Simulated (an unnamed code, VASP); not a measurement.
**TaSn: VASP beside the unnamed code**

The input INCAR:

```
SYSTEM = TaSn
  ALGO = Normal
  EDIFF = 1E-7
  EDIFFG = -0.04
  ENCUT = 500
  GGA = PE
  GGA_COMPAT = .False.
  IBRION = 2
  ISIF = 3
  ISMEAR = 0
  LASPH = .True.
  LCHARG = .False.
  LREAL = .False.
  LWAVE = .False.
  NELM = 120
  NELMIN = 4
  NSW = 90
  PREC = Accurate
  SIGMA = 0.1
```

Contents of KPOINTS:

```
k-points
0
Gamma
  6 6 6
  0 0 0
```

File POSCAR:

```
TaSn
1.0
    0.0000000000      2.6841525900      2.6841525900
    2.6841525900      0.0000000000      2.6841525900
    2.6841525900      2.6841525900      0.0000000000
Ta Sn
1 1
Direct
    0.0000000000      0.0000000000      0.0000000000
    0.2500000000      0.2500000000      0.2500000000
```

Input for the unnamed code:

```yaml
crystal:
  lattice:
    - [0.0, 2.68415259, 2.68415259]
    - [2.68415259, 0.0, 2.68415259]
    - [2.68415259, 2.68415259, 0.0]
  atoms:
    - { symbol: Ta, position: [0.0, 0.0, 0.0] }
    - { symbol: Sn, position: [0.25, 0.25, 0.25] }
basis:
  ecutwfc: 420
kpoints:
  mp_grid: { grid: [6, 6, 6] }
hamiltonian:
  xc: pbe
scf:
  occupations: { method: gaussian, width: 0.1 }
  lower_state_search: "off"
output:
  forces: true
  stress: true
  eigenvalues: true
relax:
  adjacent_minimum: "off"
  f_tol: 0.04
  max_steps: 70
  cell: { stress_tol: 0.4 }
```

Change from the starting cell: species swapped into the BAs type (F-43m, No. 216).

Alike in both runs: task relaxation of cell and atoms; functional PBE; k mesh 6 × 6 × 6; occupations gaussian, width 0.1 eV; no spin polarisation.

|  | VASP | unnamed code |
| --- | --- | --- |
| version | VASP 6.6.1 | unnamed code |
| potentials or method | VASP PAW PBE potentials, release 64 (Ta_pv, Sn_d), cutoff 500 eV | scalar-relativistic, plane waves, PAW |
| valence electrons in the cell | 25 | 27 |

VASP gave:

* gap on the k mesh at the Fermi level, each at its own relaxed structure (eV): none
* relaxed volume (Å³/atom): 31.43
* relaxed cell length with the largest relative difference (Å): 4.463

Q: Estimate the unnamed code's values.

A: gap on the k mesh at the Fermi level, each at its own relaxed structure (eV): none; relaxed volume (Å³/atom): 31.59; relaxed cell length with the largest relative difference (Å): 4.470.

A gap of «none» marks a metal or a gap that the smearing closes. VASP's potentials hold 25 valence electrons a cell and the unnamed code's 27, so a difference there can come from the potentials and not from the codes.

Neither program's run includes spin-orbit coupling. Noted on VASP's run: the volume moved by over 15 %.

Cost of the runs:

|  | VASP | unnamed code |
| --- | --- | --- |
| wall time | not given | 15 s |
| run on | 1 core | 1 thread |
| processor | Intel Xeon 8259CL | Arm Neoverse V1 |
| launch command | `mpirun -np 1 vasp_std > vasp.out` | `dft run input.yaml --threads 1 --pin off --max-ram 2048MiB --backend cpu --events-out ev --progress --plain --runs-dir out` |

Each time is that of a single run on a host shared with other jobs, which can slow it. The unnamed code's time covers its whole relaxation, of 8 steps. The unnamed code was a development build.
